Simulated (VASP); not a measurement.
# GeSe2 in VASP: further runs

Runs on GeSe2. Level: PBE+D3(BJ). Tasks: single point.

Program: VASP 6.6.1. These are calculated values, not measurements. Logs are shortened: lines on timing, memory, paths and dates and some standing lists are left out, and cuts for length are marked.

### 1 The cell of the first run

The cell holds a slab with vacuum, 3 atoms: a = 3.588 Å, b = 3.588 Å, c = 32.000 Å, α = 90.00°, β = 90.00°, γ = 120.00°.

### 2 Single point, PBE+D3(BJ)

INCAR reads:

```
  PREC = Accurate
  ENCUT = 410
  EDIFF = 1E-6
  ISMEAR = 0
  SIGMA = 0.1
  LREAL = F
  LASPH = T
  NELM = 120
  ALGO = Normal
  ISIF = 2
  LWAVE = F
  LCHARG = F
  LDIPOL = T
  IDIPOL = 3
  DIPOL = 0.5 0.5 0.500
  GGA = PE
  IVDW = 12
  NBANDS = 20
  GGA_COMPAT = F
  NELMDL = -8
```

KPOINTS reads:

```
regular mesh
0
Gamma
  12 12 1
```

POSCAR reads:

```
GeSe2
1.0
    3.5879207766      0.0000000000      0.0000000000
   -1.7939603883      3.1072305393      0.0000000000
    0.0000000000      0.0000000000     32.0000000000
Ge Se
1 2
Direct
    0.0000000000      0.0000000000      0.5000000000
    0.3333333333      0.6666666667      0.5474869106
    0.6666666667      0.3333333333      0.4525130894
```

Potentials or basis: VASP PAW PBE potentials, release 64 (Ge_d, Se).

Started as:

```bash
cat potpaw_PBE.64/Ge_d/POTCAR potpaw_PBE.64/Se/POTCAR > POTCAR
mpirun -np 1 vasp_std > vasp.out
```

OUTCAR:

```text
PREC = Accurate
   ENCUT = 410
   EDIFF = 1E-6
   ISMEAR = 0
   LREAL = F
   LASPH = T
   NELM = 120
   ISIF = 2
   GGA = PE
   IVDW = 12
   NELMDL = -8
 IVDW          = 12

 ion  position               nearest neighbor table
   1  0.000  0.000  0.500-   2 2.57   3 2.57   2 2.57   3 2.57   3 2.57   2 2.57
   2  0.333  0.667  0.547-   1 2.57   1 2.57   1 2.57
   3  0.667  0.333  0.453-   1 2.57   1 2.57   1 2.57

  LATTYP: Found a hexagonal cell.
 ALAT       =     3.5879207766
 C/A-ratio  =     8.9188145426

  Lattice vectors:

 A1 = (   3.5879207766,   0.0000000000,   0.0000000000)
 A2 = (  -1.7939603883,   3.1072305393,   0.0000000000)
 A3 = (   0.0000000000,   0.0000000000,  32.0000000000)

Analysis of symmetry for initial positions (statically):
=====================================================================
 Subroutine PRICEL returns:
 Original cell was already a primitive cell.

 Routine SETGRP: Setting up the symmetry group for a
 hexagonal supercell.

 Subroutine GETGRP returns: Found 12 space group operations
 (whereof 12 operations were pure point group operations)
 out of a pool of 24 trial point group operations.

The static configuration has the point symmetry D_3d.

Analysis of symmetry for dynamics (positions and initial velocities):
=====================================================================
 Subroutine PRICEL returns:
 Original cell was already a primitive cell.

 Routine SETGRP: Setting up the symmetry group for a
 hexagonal supercell.

 Subroutine GETGRP returns: Found 12 space group operations
 (whereof 12 operations were pure point group operations)
 out of a pool of 24 trial point group operations.

The dynamic configuration has the point symmetry D_3d.

 Subroutine INISYM returns: Found 12 space group operations
 (whereof 12 operations are pure point group operations),
 and found     1 'primitive' translations

----------------------------------------------------------------------------------------

                                     Primitive cell

  volume of cell :     356.7519

  direct lattice vectors                    reciprocal lattice vectors
     3.587920777  0.000000000  0.000000000     0.278712954  0.160914999  0.000000000
    -1.793960388  3.107230539  0.000000000     0.000000000  0.321829999  0.000000000
     0.000000000  0.000000000 32.000000000     0.000000000  0.000000000  0.031250000

  length of vectors
     3.587920777  3.587920777 32.000000000     0.321829999  0.321829999  0.031250000

  position of ions in fractional coordinates (direct lattice)
     0.000000000  0.000000000  0.500000000
     0.333333333  0.666666667  0.547486911
     0.666666667  0.333333333  0.452513089

  ion indices of the primitive-cell ions
   primitive index   ion index
                 1           1
                 2           2
                 3           3

----------------------------------------------------------------------------------------

 KPOINTS: regular mesh

Automatic generation of k-mesh.
 Grid dimensions read from file:
 generate k-points for:   12   12    1

 Generating k-lattice:

  Cartesian coordinates                     Fractional coordinates (reciprocal lattice)
     0.023226080  0.013409583  0.000000000     0.083333333  0.000000000  0.000000000
     0.000000000  0.026819167  0.000000000     0.000000000  0.083333333  0.000000000
     0.000000000  0.000000000  0.031250000     0.000000000  0.000000000  1.000000000

  Length of vectors
     0.026819167  0.026819167  0.031250000

  Shift w.r.t. Gamma in fractional coordinates (k-lattice)
     0.000000000  0.000000000  0.000000000

 Subroutine IBZKPT returns following result:
 ===========================================

 Found     19 irreducible k-points:

 Following reciprocal coordinates:
            Coordinates               Weight
  0.000000  0.000000  0.000000      1.000000
  0.083333  0.000000  0.000000      6.000000
  0.166667 -0.000000  0.000000      6.000000
  0.250000 -0.000000  0.000000      6.000000
  0.333333 -0.000000  0.000000      6.000000
  0.416667  0.000000  0.000000      6.000000
[... 11 lines left out ...]
  0.333333  0.250000  0.000000     12.000000
  0.333333  0.333333  0.000000      2.000000
   k-points           NKPTS =     19   k-points in BZ     NKDIM =     19   number of bands    NBANDS=     20
   number of dos      NEDOS =    301   number of ions     NIONS =      3
   total plane-waves  NPLWV = 124416
   dimension x,y,z NGX =    24 NGY =   24 NGZ =  216
   dimension x,y,z NGXF=    48 NGYF=   48 NGZF=  432
   ions per type =               1   2
   NGX,Y,Z   is equivalent  to a cutoff of  11.12, 11.12, 11.22 a.u.
   NGXF,Y,Z  is equivalent  to a cutoff of  22.24, 22.24, 22.44 a.u.
 SYSTEM =  unknown system
   PREC   = accura    normal or accurate (medium, high low for compatibility)
   ISTART =      0    job   : 0-new  1-cont  2-samecut
   ICHARG =      2    charge: 1-file 2-atom 10-const
   ISPIN  =      1    spin polarized calculation?
   LNONCOLLINEAR =      F non collinear calculations
   LSORBIT =      F    spin-orbit coupling
   LASPH  =      T    aspherical Exc in radial PAW
   ENCUT  =  410.0 eV  30.13 Ry    5.49 a.u.   5.92  5.92 52.83*2*pi/ulx,y,z
   NELM   =    120;   NELMIN=  2; NELMDL= -8     # of ELM steps
   EDIFF  = 0.1E-05   stopping-criterion for ELM
   LREAL  =      F    real-space projection
   EDIFFG = 0.1E-04   stopping-criterion for IOM
   NSW    =      0    number of steps for IOM
   IBRION =     -1    ionic relax: 0-MD 1-quasi-New 2-CG
   NFREE  =      0    steps in history (QN), initial steepest desc. (CG)
   ISIF   =      2    stress and relaxation
   ISYM   =      2    0-nonsym 1-usesym 2-fastsym
   POTIM  = 0.5000    time-step for ionic-motion
   TEBEG  =    0.0;   TEEND  =   0.0 temperature during run
   PSTRESS=    0.0 pullay stress
   NELECT =      26.0000    total number of electrons
   NUPDOWN=      -1.0000    fix difference up-down
   EMIN   =  10.00;   EMAX   =-10.00  energy-range for DOS
   EFERMI =   0.00;   METHOD = LEGACY
   ISMEAR =     0;   SIGMA  =   0.10  broadening in eV -4-tet -1-fermi 0-gaus
   EFERMI_NEDOS =   21; number of points for ismear=-14 and -15
   IALGO  =     38    algorithm
   IMIX   =      4    mixing-type and parameters
     AMIX     =   0.40;   BMIX     =  1.00
     AMIX_MAG =   1.60;   BMIX_MAG =  1.00
  volume/ion in A,a.u.               =     118.92       802.49
  Fermi-wavevector in a.u.,A,eV,Ry     =   0.683823  1.292239  6.362277  0.467614
  Thomas-Fermi vector in A             =   1.763298
   LORBIT       =      0    0 simple, 1 ext, 2 COOP (PROOUT), +10 PAW based schemes
   GGA     = PE    functional components
   LHFCALC =     F    Hartree Fock is set to
   AEXX    =    0.0000 exact exchange contribution
   IVDW    =    12    specifies the selected vdW correction
   LEPSILON=     F    determine dielectric tensor
   LRPA    =     F    only Hartree local field effects (RPA)
 non-spin polarized calculation
 Gauss-broadening in eV      SIGMA  =   0.10
  energy-cutoff  :      410.00
  volume of cell :      356.75
 maximum number of plane-waves:      6765
 NGX is ok and might be reduce to    24
   NGX = 11   NGY = 11   NGZ =105

 dipolmoment           0.000000      0.000000      0.000000 electrons x Angstroem

 number of electron      26.0000043 magnetization

 dipolmoment           0.000000      0.000000     -0.000000 electrons x Angstroem

 Free energy of the ion-electron system (eV)
  ---------------------------------------------------
  ext. energy  EPLUGINS =         0.00000000
  ---------------------------------------------------
  free energy    TOTEN  =       -11.88551369 eV

  energy without entropy =      -11.87868433  energy(sigma->0) =      -11.88209901

 E-fermi :  -3.7150     XC(G=0):  -2.2177

 val. band max:       -3.7424959556   @ k =   0.0833   0.0000   0.0000
 cond. band min:      -3.6645067378   @ k =   0.4167   0.0000   0.0000
 fundamental gap:      0.0779892178
 Fermi energy:        -3.7150249099

 k-point     1 :       0.0000    0.0000    0.0000
  band No.  band energies     occupation
      1     -28.5230      2.00000
      2     -28.5230      2.00000
      3     -28.4973      2.00000
      4     -28.4973      2.00000
      5     -28.4960      2.00000
      6     -18.4544      2.00000
[... 12 lines left out ...]
     19       1.4552      0.00000
     20       1.8598      0.00000

 k-point     2 :       0.0833    0.0000    0.0000
  band No.  band energies     occupation
      1     -28.5238      2.00000
      2     -28.5220      2.00000
      3     -28.4980      2.00000
      4     -28.4973      2.00000
      5     -28.4953      2.00000
      6     -18.3697      2.00000
[... 12 lines left out ...]
     19       1.5606      0.00000
     20       1.9781      0.00000

 k-point     3 :       0.1667   -0.0000    0.0000
  band No.  band energies     occupation
      1     -28.5262      2.00000
      2     -28.5195      2.00000
      3     -28.4998      2.00000
      4     -28.4971      2.00000
      5     -28.4934      2.00000
      6     -18.1201      2.00000
[... 12 lines left out ...]
     19       2.0681      0.00000
     20       2.3330      0.00000

 k-point     4 :       0.2500   -0.0000    0.0000
  band No.  band energies     occupation
      1     -28.5299      2.00000
      2     -28.5164      2.00000
      3     -28.5020      2.00000
      4     -28.4963      2.00000
      5     -28.4905      2.00000
      6     -17.7203      2.00000
[... 12 lines left out ...]
     19       2.6699      0.00000
     20       2.8223      0.00000

 k-point     5 :       0.3333   -0.0000    0.0000
  band No.  band energies     occupation
      1     -28.5338      2.00000
      2     -28.5140      2.00000
      3     -28.5041      2.00000
      4     -28.4949      2.00000
      5     -28.4876      2.00000
      6     -17.2053      2.00000
[... 12 lines left out ...]
     19       2.9864      0.00000
     20       3.3642      0.00000

 k-point     6 :       0.4167    0.0000    0.0000
  band No.  band energies     occupation
      1     -28.5368      2.00000
      2     -28.5128      2.00000
      3     -28.5055      2.00000
      4     -28.4934      2.00000
      5     -28.4854      2.00000
      6     -16.6538      2.00000
[... 12 lines left out ...]
     19       3.7427      0.00000
     20       4.2227      0.00000

 k-point     7 :       0.5000   -0.0000    0.0000
  band No.  band energies     occupation
      1     -28.5380      2.00000
      2     -28.5124      2.00000
      3     -28.5060      2.00000
      4     -28.4927      2.00000
      5     -28.4846      2.00000
      6     -16.3035      2.00000
[... 12 lines left out ...]
     19       4.8000      0.00000
     20       4.8435      0.00000
[... 162 lines left out ...]
 k-point    15 :       0.3333    0.1667    0.0000
  band No.  band energies     occupation
      1     -28.5332      2.00000
      2     -28.5165      2.00000
      3     -28.5035      2.00000
      4     -28.4953      2.00000
      5     -28.4852      2.00000
      6     -16.4795      2.00000
[... 12 lines left out ...]
     19       4.0647      0.00000
     20       4.4953      0.00000

 k-point    16 :       0.4167    0.1667    0.0000
  band No.  band energies     occupation
      1     -28.5338      2.00000
      2     -28.5165      2.00000
      3     -28.5038      2.00000
      4     -28.4947      2.00000
      5     -28.4848      2.00000
      6     -16.1602      2.00000
[... 12 lines left out ...]
     19       5.0961      0.00000
     20       5.1003      0.00000

 k-point    17 :       0.2500    0.2500    0.0000
  band No.  band energies     occupation
      1     -28.5309      2.00000
      2     -28.5186      2.00000
      3     -28.5022      2.00000
      4     -28.4967      2.00000
      5     -28.4854      2.00000
      6     -16.5194      2.00000
[... 12 lines left out ...]
     19       3.8389      0.00000
     20       4.1103      0.00000

 k-point    18 :       0.3333    0.2500    0.0000
  band No.  band energies     occupation
      1     -28.5298      2.00000
      2     -28.5205      2.00000
      3     -28.5015      2.00000
      4     -28.4968      2.00000
      5     -28.4850      2.00000
      6     -16.1033      2.00000
[... 12 lines left out ...]
     19       4.7994      0.00000
     20       4.9257      0.00000

 k-point    19 :       0.3333    0.3333    0.0000
  band No.  band energies     occupation
      1     -28.5252      2.00000
      2     -28.5252      2.00000
      3     -28.4990      2.00000
      4     -28.4990      2.00000
      5     -28.4851      2.00000
      6     -15.8594      2.00000
[... 12 lines left out ...]
     19       5.3779      0.00000
     20       5.3795      0.00000

------------------------ aborting loop because EDIFF is reached ----------------------------------------

 vacuum level on the upper side and lower side of the slab       (xc-potential included)        -0.007        -0.007

 Edisp (eV)   -0.76312

 E8    (eV) :    -0.3439

  FORCE on cell =-STRESS in cart. coord.  units (eV):
  Direction    XX          YY          ZZ          XY          YZ          ZX
  --------------------------------------------------------------------------------------
  -------------------------------------------------------------------------------------
  Total      -0.01720    -0.01720    -0.00565     0.00000     0.00000     0.00000
  in kB      -0.07724    -0.07724    -0.02538     0.00000     0.00000     0.00000
  external pressure =       -0.06 kB  Pullay stress =        0.00 kB

 VOLUME and BASIS-vectors are now :
 -----------------------------------------------------------------------------
  energy-cutoff  :      410.00
  volume of cell :      356.75
      direct lattice vectors                 reciprocal lattice vectors
     3.587920777  0.000000000  0.000000000     0.278712954  0.160914999  0.000000000
    -1.793960388  3.107230539  0.000000000     0.000000000  0.321829999  0.000000000
     0.000000000  0.000000000 32.000000000     0.000000000  0.000000000  0.031250000

 POSITION                                       TOTAL-FORCE (eV/Angst)
 -----------------------------------------------------------------------------------
      0.00000      0.00000     16.00000         0.000000      0.000000      0.000000
     -0.00000      2.07149     17.51958        -0.000000      0.000000      0.020153
      1.79396      1.03574     14.48042         0.000000      0.000000     -0.020153
 -----------------------------------------------------------------------------------
    total drift:                                0.000000     -0.000000      0.000000

  FREE ENERGIE OF THE ION-ELECTRON SYSTEM (eV)
  ---------------------------------------------------
  free  energy   TOTEN  =       -12.6486363794 eV

  energy  without entropy=      -12.6418070113  energy(sigma->0) =      -12.64522170

 vacuum level on the upper side and lower side of the slab         1.797         1.797
```

It took 2.7 min on 1 thread of Intel Xeon (Emerald Rapids), shared host; peak memory 0.39 GiB.

What came out:

```yaml
Free_energy: -12.6486 eV
Largest_force: 0.020 eV/Å
Band_gap_on_the_k_mesh: zero (bands 13 and 14 overlap by 0.06 eV)
Dispersion_energy_per_atom: -0.254 eV
```

Forces on the atoms (eV/Å):
```
Ge   0.000  0.000  0.000
Se   0.000  0.000  0.020
Se   0.000  0.000 -0.020
```

### 3 Single point, PBE+D3(BJ)

INCAR reads:

```
PREC     = Accurate       # precision mode
ENCUT    = 410            # plane-wave cutoff, eV
EDIFF    = 1E-6           # SCF threshold, eV
ISMEAR   = 0              # smearing method
SIGMA    = 0.1            # smearing width, eV
LREAL    = F              # projectors in reciprocal space
LASPH    = T              # aspherical terms in the spheres
NELM     = 120            # most SCF steps
ALGO     = Normal         # electronic algorithm
ISIF     = 2              # what is computed and relaxed
LWAVE    = F              # write WAVECAR
LCHARG   = T              # write CHGCAR
LDIPOL   = T            
IDIPOL   = 3            
DIPOL    = 0.5 0.5 0.500
GGA      = PE             # functional
IVDW     = 12             # dispersion correction
LELF     = T              # ELF
LVHAR    = T            
LVACPOTAV= T            
NBANDS   = 20             # bands
GGA_COMPAT= F            
NELMDL   = -8
```

KPOINTS reads:

```
regular mesh
0
Gamma
  6 6 1
```

POSCAR reads:

```
GeSe2
1.0
    3.5852105153      0.0000000000      0.0000000000
   -1.7926052576      3.1048833842      0.0000000000
    0.0000000000      0.0000000000     32.0000000000
Ge Se
1 2
Direct
    0.0000000000      0.0000000000      0.5000000000
    0.3333333333      0.6666666667      0.5476534161
    0.6666666667      0.3333333333      0.4523465839
```

Potentials or basis: VASP PAW PBE potentials, release 64 (Ge_d, Se).

Started as:

```bash
cat potpaw_PBE.64/Ge_d/POTCAR potpaw_PBE.64/Se/POTCAR > POTCAR
mpirun -np 1 vasp_std > vasp.out
```

It took 71 s on 1 thread of Intel Xeon 8481C, shared host; peak memory 0.35 GiB.

Results (log left out):

| Property | Result |
| --- | --- |
| Free energy | -12.6343 eV |
| Largest force | 0.020 eV/Å |
| Band gap on the k mesh | zero (bands 13 and 14 overlap by 0.06 eV) |
| Dispersion energy per atom | -0.254 eV |
| Work function of the upper face | 5.54 eV |
| Work function of the lower face | 5.54 eV |

Forces on the atoms (eV/Å):
```
Ge   0.000  0.000  0.000
Se   0.000  0.000  0.020
Se   0.000  0.000 -0.020
```

Levels at points of the mesh, in eV from the Fermi level:
```csv
k point,band 10,band 11,band 12,band 13,band 14,band 15,band 16,band 17
"(0.00, 0.00, 0.00)",-0.56,-0.56,-0.12,-0.12,1.25,3.27,4.13,4.13
"(0.50, 0.00, 0.00)",-2.95,-2.70,-1.25,-0.55,-0.07,3.96,4.92,5.25
```

### 4 Single point, PBE+D3(BJ) (biaxial strain +0.040, then relaxed in part)

INCAR reads:

```
SYSTEM = GeSe2
PREC = Accurate ; ENCUT = 410
EDIFF = 1E-6 ; ISMEAR = 0
SIGMA = 0.1 ; LREAL = .False.
LASPH = .True. ; NELM = 120
ALGO = Normal ; ISIF = 2
LWAVE = .False. ; LCHARG = .True.
LDIPOL = .True. ; IDIPOL = 3
DIPOL = 0.5 0.5 0.500 ; GGA = PE
IVDW = 12 ; LELF = .True.
LVHAR = .True. ; LVACPOTAV = .True.
NBANDS = 20 ; GGA_COMPAT = .False.
NELMDL = -8
```

KPOINTS reads:

```
regular mesh
0
Gamma
  12 12 1
  0 0 0
```

POSCAR reads:

```
GeSe2
1.0
    3.7314376077      0.0000000000      0.0000000000
   -1.8657188038      3.2315197609      0.0000000000
    0.0000000000      0.0000000000     32.0000000000
Ge Se
1 2
Direct
    0.0000000000      0.0000000000      0.5000000000
    0.3333333333      0.6666666667      0.5463144570
    0.6666666667      0.3333333333      0.4536855430
```

Started as:

```bash
cat potpaw_PBE.64/Ge_d/POTCAR potpaw_PBE.64/Se/POTCAR > POTCAR
mpirun -np 1 vasp_std > vasp.out
```

Wall time 3.4 min (1 thread of Intel Xeon 8481C, shared host); peak memory 0.44 GiB.

The run converged. Its results:

| Item | Value |
| --- | --- |
| Free energy | -12.5557 eV |
| Largest force | 0.015 eV/Å |
| Band gap on the k mesh | 0.10 eV (least direct gap 0.47 eV) |
| Dispersion energy per atom | -0.236 eV |
| Ionisation potential of the upper face | 5.94 eV |

Forces in eV/Å, atoms in the order of the input:
```
Ge   0.000  0.000  0.000
Se   0.000  0.000  0.015
Se   0.000  0.000 -0.015
```

Levels at points of the mesh, in eV from the valence-band top:
| k point | band 11 | band 12 | band 13 | band 14 | band 15 | band 16 |
| --- | --- | --- | --- | --- | --- | --- |
| (0.00, 0.00, 0.00) | -0.64 | -0.19 | -0.19 | 0.91 | 2.90 | 4.02 |
| (0.50, 0.00, 0.00) | -2.37 | -0.71 | -0.37 | 0.10 | 4.04 | 5.49 |

Caveat: the cell differs from its parent crystal (biaxial strain +0.040, then relaxed in part); semilocal functionals underestimate gaps, and a narrow one can read as zero.

### 5 The runs side by side

```csv
cell,k mesh,gap on the mesh (eV),largest force (eV/Å)
"a = 3.588, b = 3.588, c = 32.000 Å, angles 90.0, 90.0, 120.0°, 3 atoms, atomic positions A",12 × 12 × 1,none,0.02
"a = 3.585, b = 3.585, c = 32.000 Å, angles 90.0, 90.0, 120.0°, 3 atoms, atomic positions B",6 × 6 × 1,none,0.02
"a = 3.731, b = 3.731, c = 32.000 Å, angles 90.0, 90.0, 120.0°, 3 atoms, atomic positions C",12 × 12 × 1,0.10,0.02
```

Alike in all rows: task single point; level PBE+D3(BJ); potentials or basis VASP PAW PBE potentials, release 64 (Ge_d, Se); no spin polarisation; cutoff (eV) 410; smearing gaussian 0.1 eV.

Caveats: semilocal functionals underestimate gaps, and a narrow one can read as zero (at least some runs).

Total energies depend on the potentials used, so only differences within one code and one set of settings carry meaning.

The gap in the log of VASP goes by the Fermi energy; the results here count the filled bands.